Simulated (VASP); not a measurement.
GeSb2Te4, 7 atoms in the cell. It takes space group Cm (No. 8, monoclinic). Conventional cell: a = 7.444 Å, b = 4.298 Å, c = 14.612 Å, α = 90.00°, β = 104.76°, γ = 90.00°. Within 3.8 Å of Ge (site symmetry m) lie 6 Te at 2.85 to 3.32 Å. Sb (site symmetry m) has 6 Te at 3.01 to 3.22 Å within 4.0 Å. Within 4.0 Å of Sb (site symmetry m) lie 6 Te at 3.03 to 3.17 Å. Within 3.8 Å of Te (site symmetry m) lie 3 Ge at 2.85 Å and 2 Te at 3.72 Å. Te (site symmetry m) has 3 Sb at 3.01 Å and 2 Te at 3.72 Å within 4.0 Å. Te (site symmetry m) has 6 Sb at 3.17 to 3.22 Å and 12 Te at 4.30 to 4.50 Å within 4.6 Å. Te (site symmetry m) has 3 Sb at 3.03 Å and 3 Ge at 3.32 Å within 4.0 Å.  This cell differs from its parent crystal: the part above a cut slid along it.

| Item | Value |
| --- | --- |
| Program | VASP 6.6.1 |
| Task | single point |
| Functional | PBE |
| Potentials or basis | VASP PAW PBE potentials, release 64 (Ge_d, Sb, Te) |
| Cutoff | 520 eV |
| k mesh | 9 × 9 × 3 |
| Occupations | gaussian, width 0.03 eV |
| Spin | no spin polarisation |
| Dipole correction | no |
| Further INCAR settings | ALGO = Normal; EDIFF = 1e-07; NBANDS = 33 |

Potentials or basis: VASP PAW PBE potentials, release 64 (Ge_d, Sb, Te).

The run is started by

```bash
$ cat potpaw_PBE.64/Ge_d/POTCAR potpaw_PBE.64/Sb/POTCAR potpaw_PBE.64/Te/POTCAR > POTCAR
$ mpirun -np 1 vasp_std > vasp.out
```

Hardware: 1 thread of Intel Xeon 8481C, on a shared host.

Problem. Estimate the wall time of this run.

Solution. Run time: 11 min on 1 thread of Intel Xeon 8481C, on a shared host, peak memory 0.66 GiB. Counts: scf iterations 16, k points 70.
